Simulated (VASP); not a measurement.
# Cd2SO (Amm2) in VASP: single point with PBE

Aim: the single point of Cd2SO with PBE.

Program: VASP 6.6.1. These are calculated values, not measurements. Logs are shortened: lines on timing, memory, paths and dates and some standing lists are left out, and cuts for length are marked.

### 1 The cell of the first run

It takes space group Amm2 (No. 38, orthorhombic). Conventional cell: a = 3.530 Å, b = 3.280 Å, c = 12.497 Å, α = 90.00°, β = 90.00°, γ = 90.00°. Cd (site symmetry mm2) has 2 O at 2.49 Å and 4 S at 2.66 Å and 4 Cd at 3.15 to 3.28 Å within 3.3 Å. Within 3.3 Å of Cd (site symmetry mm2) lie 4 O at 2.52 Å and 1 S at 2.52 Å and 4 Cd at 3.15 to 3.28 Å. Within 3.3 Å of S (site symmetry mm2) lie 5 Cd at 2.52 to 2.66 Å and 2 S at 3.28 Å. Within 3.3 Å of O (site symmetry mm2) lie 6 Cd at 2.49 to 2.52 Å and 2 O at 3.28 Å.

The cell was generated, and may not be a known phase.

### 2 Single point, PBE

Input file INCAR:

```
ALGO = Normal
EDIFF = 1E-6
ENCUT = 600
GGA = PE
GGA_COMPAT = F
ISIF = 2
ISMEAR = 0
LASPH = T
LCHARG = F
LREAL = F
LWAVE = F
NBANDS = 26
NELM = 120
PREC = Accurate
SIGMA = 0.15
```

Input file KPOINTS:

```
k-points
0
Gamma
  4 4 4
```

Input file POSCAR:

```
Cd2SO
1.0
    3.5297827413      0.0000000000      0.0000000000
    0.0000000000      1.6400871215      6.2482645732
    0.0000000000     -1.6400871215      6.2482645732
Cd S O
2 1 1
Direct
    0.5000000000      0.5672330458      0.5672330458
    0.0000000000      0.3584145888      0.3584145888
    0.0000000000      0.1566077227      0.1566077227
    0.5000000000      0.9177436527      0.9177436527
```

Potentials or basis: VASP PAW PBE potentials, release 64 (Cd, S, O).

Command:

```sh
$ cat potpaw_PBE.64/Cd/POTCAR potpaw_PBE.64/S/POTCAR potpaw_PBE.64/O/POTCAR > POTCAR
$ mpirun -np 1 vasp_std > vasp.out
```

OUTCAR:

```text
EDIFF = 1E-6
   ENCUT = 600
   GGA = PE
   ISIF = 2
   ISMEAR = 0
   LASPH = T
   LREAL = F
   NELM = 120
   PREC = Accurate

 ion  position               nearest neighbor table
   1  0.500  0.567  0.567-   4 2.49   4 2.49   3 2.66   3 2.66   3 2.66   3 2.66   2 3.15   2 3.15

   2  0.000  0.358  0.358-   4 2.52   4 2.52   4 2.52   4 2.52   3 2.52   1 3.15   1 3.15
   3  0.000  0.157  0.157-   2 2.52   1 2.66   1 2.66   1 2.66   1 2.66
   4  0.500  0.918  0.918-   1 2.49   1 2.49   2 2.52   2 2.52   2 2.52   2 2.52

  LATTYP: Found a base centered orthorhombic cell.
 ALAT       =     3.2801742430
 B/A-ratio  =     3.8097150397
 C/A-ratio  =     1.0760961095

  Lattice vectors:

 A1 = (   0.0000000000,   1.6400871215,  -6.2482645732)
 A2 = (   0.0000000000,   1.6400871215,   6.2482645732)
 A3 = (   3.5297827413,   0.0000000000,   0.0000000000)

Analysis of symmetry for initial positions (statically):
=====================================================================
 Subroutine PRICEL returns:
 Original cell was already a primitive cell.

 Routine SETGRP: Setting up the symmetry group for a
 base centered orthorhombic supercell.

 Subroutine GETGRP returns: Found  4 space group operations
 (whereof  4 operations were pure point group operations)
 out of a pool of  8 trial point group operations.

The static configuration has the point symmetry C_2v.

Analysis of symmetry for dynamics (positions and initial velocities):
=====================================================================
 Subroutine PRICEL returns:
 Original cell was already a primitive cell.

 Routine SETGRP: Setting up the symmetry group for a
 base centered orthorhombic supercell.

 Subroutine GETGRP returns: Found  4 space group operations
 (whereof  4 operations were pure point group operations)
 out of a pool of  8 trial point group operations.

The dynamic configuration has the point symmetry C_2v.

 Subroutine INISYM returns: Found  4 space group operations
 (whereof  4 operations are pure point group operations),
 and found     1 'primitive' translations

----------------------------------------------------------------------------------------

                                     Primitive cell

  volume of cell :      72.3443

  direct lattice vectors                    reciprocal lattice vectors
     3.529782741  0.000000000  0.000000000     0.283303555  0.000000000  0.000000000
     0.000000000  1.640087121  6.248264573     0.000000000  0.304861854  0.080022220
     0.000000000 -1.640087121  6.248264573     0.000000000 -0.304861854  0.080022220

  length of vectors
     3.529782741  6.459930026  6.459930026     0.283303555  0.315189317  0.315189317

  position of ions in fractional coordinates (direct lattice)
     0.500000000  0.567233046  0.567233046
     0.000000000  0.358414589  0.358414589
     0.000000000  0.156607723  0.156607723
     0.500000000  0.917743653  0.917743653

  ion indices of the primitive-cell ions
   primitive index   ion index
                 1           1
                 2           2
                 3           3
                 4           4

----------------------------------------------------------------------------------------

 KPOINTS: k-points

Automatic generation of k-mesh.
 Grid dimensions read from file:
 generate k-points for:    4    4    4

 Generating k-lattice:

  Cartesian coordinates                     Fractional coordinates (reciprocal lattice)
     0.070825889  0.000000000  0.000000000     0.250000000  0.000000000  0.000000000
     0.000000000  0.076215463  0.020005555     0.000000000  0.250000000  0.000000000
     0.000000000 -0.076215463  0.020005555     0.000000000  0.000000000  0.250000000

  Length of vectors
     0.070825889  0.078797329  0.078797329

  Shift w.r.t. Gamma in fractional coordinates (k-lattice)
     0.000000000  0.000000000  0.000000000

 Subroutine IBZKPT returns following result:
 ===========================================

 Found     21 irreducible k-points:

 Following reciprocal coordinates:
            Coordinates               Weight
  0.000000  0.000000  0.000000      1.000000
  0.250000  0.000000  0.000000      2.000000
  0.500000  0.000000  0.000000      1.000000
  0.000000  0.250000  0.000000      4.000000
  0.250000  0.250000  0.000000      8.000000
  0.500000  0.250000  0.000000      4.000000
[... 13 lines left out ...]
  0.250000  0.500000  0.500000      2.000000
  0.500000  0.500000  0.500000      1.000000
   k-points           NKPTS =     21   k-points in BZ     NKDIM =     21   number of bands    NBANDS=     26
   number of dos      NEDOS =    301   number of ions     NIONS =      4
   total plane-waves  NPLWV =  81648
   dimension x,y,z NGX =    28 NGY =   54 NGZ =   54
   dimension x,y,z NGXF=    56 NGYF=  108 NGZF=  108
   ions per type =               2   1   1
   NGX,Y,Z   is equivalent  to a cutoff of  13.19, 13.90, 13.90 a.u.
   NGXF,Y,Z  is equivalent  to a cutoff of  26.37, 27.79, 27.79 a.u.
 SYSTEM =  unknown system
   PREC   = accura    normal or accurate (medium, high low for compatibility)
   ISTART =      0    job   : 0-new  1-cont  2-samecut
   ICHARG =      2    charge: 1-file 2-atom 10-const
   ISPIN  =      1    spin polarized calculation?
   LNONCOLLINEAR =      F non collinear calculations
   LSORBIT =      F    spin-orbit coupling
   LASPH  =      T    aspherical Exc in radial PAW
   ENCUT  =  600.0 eV  44.10 Ry    6.64 a.u.   7.05 12.90 12.90*2*pi/ulx,y,z
   NELM   =    120;   NELMIN=  2; NELMDL= -5     # of ELM steps
   EDIFF  = 0.1E-05   stopping-criterion for ELM
   LREAL  =      F    real-space projection
   EDIFFG = 0.1E-04   stopping-criterion for IOM
   NSW    =      0    number of steps for IOM
   IBRION =     -1    ionic relax: 0-MD 1-quasi-New 2-CG
   NFREE  =      0    steps in history (QN), initial steepest desc. (CG)
   ISIF   =      2    stress and relaxation
   ISYM   =      2    0-nonsym 1-usesym 2-fastsym
   POTIM  = 0.5000    time-step for ionic-motion
   TEBEG  =    0.0;   TEEND  =   0.0 temperature during run
   PSTRESS=    0.0 pullay stress
   NELECT =      36.0000    total number of electrons
   NUPDOWN=      -1.0000    fix difference up-down
   EMIN   =  10.00;   EMAX   =-10.00  energy-range for DOS
   EFERMI =   0.00;   METHOD = LEGACY
   ISMEAR =     0;   SIGMA  =   0.15  broadening in eV -4-tet -1-fermi 0-gaus
   EFERMI_NEDOS =   21; number of points for ismear=-14 and -15
   IALGO  =     38    algorithm
   IMIX   =      4    mixing-type and parameters
     AMIX     =   0.40;   BMIX     =  1.00
     AMIX_MAG =   1.60;   BMIX_MAG =  1.00
  volume/ion in A,a.u.               =      18.09       122.05
  Fermi-wavevector in a.u.,A,eV,Ry     =   1.297301  2.451544 22.898483  1.682991
  Thomas-Fermi vector in A             =   2.428703
   LORBIT       =      0    0 simple, 1 ext, 2 COOP (PROOUT), +10 PAW based schemes
   GGA     = PE    functional components
   LHFCALC =     F    Hartree Fock is set to
   AEXX    =    0.0000 exact exchange contribution
   IVDW    =     0    specifies the selected vdW correction
   LEPSILON=     F    determine dielectric tensor
   LRPA    =     F    only Hartree local field effects (RPA)
 non-spin polarized calculation
 Gauss-broadening in eV      SIGMA  =   0.15
  energy-cutoff  :      600.00
  volume of cell :       72.34
 maximum number of plane-waves:      2464
   NGX = 15   NGY = 25   NGZ = 25

 number of electron      35.9999999 magnetization

 Free energy of the ion-electron system (eV)
  ---------------------------------------------------
  ext. energy  EPLUGINS =         0.00000000
  ---------------------------------------------------
  free energy    TOTEN  =       -12.62479412 eV

  energy without entropy =      -12.61926208  energy(sigma->0) =      -12.62202810

 E-fermi :   3.0172     XC(G=0): -10.4376

 val. band max:        2.7659399626   @ k =   0.2500   0.5000   0.5000
 cond. band min:       3.1027311175   @ k =   0.5000   0.5000   0.5000
 fundamental gap:      0.3367911549
 Fermi energy:         3.0172395688

 k-point     1 :       0.0000    0.0000    0.0000
  band No.  band energies     occupation
      1     -14.5696      2.00000
      2     -10.5207      2.00000
      3      -5.8738      2.00000
      4      -5.7746      2.00000
      5      -5.7098      2.00000
      6      -5.5627      2.00000
[... 18 lines left out ...]
     25      12.5509      0.00000
     26      13.4506      0.00000

 k-point     2 :       0.2500    0.0000    0.0000
  band No.  band energies     occupation
      1     -14.4730      2.00000
      2     -10.2389      2.00000
      3      -5.8584      2.00000
      4      -5.8097      2.00000
      5      -5.6492      2.00000
      6      -5.4311      2.00000
[... 18 lines left out ...]
     25      12.1022      0.00000
     26      12.6312      0.00000

 k-point     3 :       0.5000    0.0000    0.0000
  band No.  band energies     occupation
      1     -14.3734      2.00000
      2      -9.9151      2.00000
      3      -5.8564      2.00000
      4      -5.8372      2.00000
      5      -5.5660      2.00000
      6      -5.5131      2.00000
[... 18 lines left out ...]
     25      12.1377      0.00000
     26      12.8492      0.00000

 k-point     4 :       0.0000    0.2500    0.0000
  band No.  band energies     occupation
      1     -14.4216      2.00000
      2     -10.1142      2.00000
      3      -5.8338      2.00000
      4      -5.6598      2.00000
      5      -5.6424      2.00000
      6      -5.5933      2.00000
[... 18 lines left out ...]
     25      12.1394      0.00000
     26      12.6035      0.00000

 k-point     5 :       0.2500    0.2500    0.0000
  band No.  band energies     occupation
      1     -14.3627      2.00000
      2      -9.8948      2.00000
      3      -5.7943      2.00000
      4      -5.7019      2.00000
      5      -5.6257      2.00000
      6      -5.5821      2.00000
[... 18 lines left out ...]
     25      11.4495      0.00000
     26      12.6240      0.00000

 k-point     6 :       0.5000    0.2500    0.0000
  band No.  band energies     occupation
      1     -14.3028      2.00000
      2      -9.6557      2.00000
      3      -5.8728      2.00000
      4      -5.7498      2.00000
      5      -5.7085      2.00000
      6      -5.5189      2.00000
[... 340 lines left out ...]
 k-point    18 :       0.5000   -0.2500    0.2500
  band No.  band energies     occupation
      1     -14.2314      2.00000
      2      -9.3746      2.00000
      3      -5.8894      2.00000
      4      -5.8152      2.00000
      5      -5.7219      2.00000
      6      -5.6589      2.00000
[... 18 lines left out ...]
     25      10.7738      0.00000
     26      11.3875      0.00000

 k-point    19 :       0.0000    0.5000    0.5000
  band No.  band energies     occupation
      1     -14.5626      2.00000
      2     -10.5131      2.00000
      3      -5.9574      2.00000
      4      -5.8012      2.00000
      5      -5.6991      2.00000
      6      -5.6299      2.00000
[... 18 lines left out ...]
     25      12.8848      0.00000
     26      13.8695      0.00000

 k-point    20 :       0.2500    0.5000    0.5000
  band No.  band energies     occupation
      1     -14.4688      2.00000
      2     -10.2249      2.00000
      3      -5.8753      2.00000
      4      -5.7838      2.00000
      5      -5.6599      2.00000
      6      -5.4815      2.00000
[... 18 lines left out ...]
     25      13.0012      0.00000
     26      13.1236      0.00000

 k-point    21 :       0.5000    0.5000    0.5000
  band No.  band energies     occupation
      1     -14.3720      2.00000
      2      -9.8972      2.00000
      3      -5.7965      2.00000
      4      -5.7488      2.00000
      5      -5.5532      2.00000
      6      -5.4806      2.00000
[... 18 lines left out ...]
     25      12.2393      0.00000
     26      13.1419      0.00000

------------------------ aborting loop because EDIFF is reached ----------------------------------------

  FORCE on cell =-STRESS in cart. coord.  units (eV):
  Direction    XX          YY          ZZ          XY          YZ          ZX
  --------------------------------------------------------------------------------------
  -------------------------------------------------------------------------------------
  Total        0.2803160      0.0739803      0.2806351      0.0000000      0.0000000      0.0000000
  in kB        6.2080344      1.6384091      6.2151023      0.0000000      0.0000000      0.0000000
  external PRESSURE =       4.6871819 kB  Pullay stress =       0.0000000 kB

 VOLUME and BASIS-vectors are now :
 -----------------------------------------------------------------------------
  energy-cutoff  :      600.00
  volume of cell :       72.34
      direct lattice vectors                 reciprocal lattice vectors
     3.529782741  0.000000000  0.000000000     0.283303555  0.000000000  0.000000000
     0.000000000  1.640087121  6.248264573     0.000000000  0.304861854  0.080022220
     0.000000000 -1.640087121  6.248264573     0.000000000 -0.304861854  0.080022220

 POSITION                                       TOTAL-FORCE (eV/Angst)
 -----------------------------------------------------------------------------------
      1.76489      0.00000      7.08844         0.000000      0.000000      0.003581
      0.00000      0.00000      4.47894         0.000000      0.000000      0.024178
      0.00000      0.00000      1.95705         0.000000      0.000000      0.046803
      1.76489      0.00000     11.46861         0.000000      0.000000     -0.074562
 -----------------------------------------------------------------------------------
    total drift:                                0.000000     -0.000000      0.000334

  FREE ENERGIE OF THE ION-ELECTRON SYSTEM (eV)
  ---------------------------------------------------
  free  energy   TOTEN  =       -12.6247941215 eV

  energy  without entropy=      -12.6192620791  energy(sigma->0) =      -12.62202810
```

Wall time 2.5 min (1 thread of Intel Xeon (Emerald Rapids), shared host); peak memory 0.28 GiB.

Results:

| Item | Value |
| --- | --- |
| Free energy | -12.6248 eV |
| Pressure | 0.5 GPa |
| Largest force | 0.075 eV/Å |
| Band gap on the k mesh | zero (bands 18 and 19 overlap by 0.73 eV) |

Forces in eV/Å, atoms in the order of the input:
```
Cd   0.000  0.000  0.004
Cd   0.000  0.000  0.024
S    0.000  0.000  0.047
O    0.000  0.000 -0.075
```

Caveat: the k points lie up to 0.50 Å⁻¹ apart, too coarse for converged energies and pressures of a metal; semilocal functionals underestimate gaps, and a narrow one can read as zero.

The gap in the log of VASP goes by the Fermi energy; the results here count the filled bands.